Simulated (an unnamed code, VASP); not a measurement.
## CuO: VASP beside the unnamed code

```
Cu O
1.0
     2.00415   -2.16781    0.00000
     2.00415    2.16781    0.00000
     0.00000    0.00000    5.19007
Cu O
2 2
Direct
  0.50000 0.00000 0.00000
  0.00000 0.50000 0.50000
  0.50000 0.50000 0.25000
  0.50000 0.50000 0.75000
```

Alike in both runs: task single point; functional r2SCAN; k mesh 9 × 9 × 5; occupations fermi-dirac, width 0.05 eV; no spin polarisation.

|  | VASP | unnamed code |
| --- | --- | --- |
| version | VASP 6.6.1 | unnamed code |
| potentials or method | VASP PAW PBE potentials, release 64 (Cu, O) | unnamed-code PAW |
| plane-wave cutoff (eV) | 520 | 500 |
| valence electrons in the cell | 34 | 50 |

The unnamed code gave:

```
gap on the k mesh at the Fermi level (eV)                     : none
pressure (GPa)                                                : -7.7
traceless stress, the component that is largest in VASP (GPa) : 1.48
```

Task: What did VASP give for the same quantities?

Result: gap on the k mesh at the Fermi level (eV): none; pressure (GPa): -6.8; traceless stress, the component that is largest in VASP (GPa): 1.31.

VASP's potentials were made for PBE, not for r2SCAN. A gap of «none» marks a metal or a gap that the smearing closes. The functional is the same, so the differences come from potentials, cutoffs and numerics. VASP's potentials hold 34 valence electrons a cell and the unnamed code's 50, so a difference there can come from the potentials and not from the codes.

Cost of the runs:

|  | VASP | unnamed code |
| --- | --- | --- |
| wall time | not given | 7.2 s |
| run on | 1 core | 2 threads |
| processor | Intel Xeon 6975P-C (Granite Rapids) | Arm Neoverse V2 |
| launch command | `mpirun -np 1 vasp_std > vasp.out` | `dft run input.yaml --threads 2 --pin off --max-ram 5632MiB --backend cpu --events-out ev --progress --plain --runs-dir out` |

Each time is that of a single run on a host shared with other jobs, which can slow it. A run may also have computed things that aren't shown. The unnamed code was a development build.
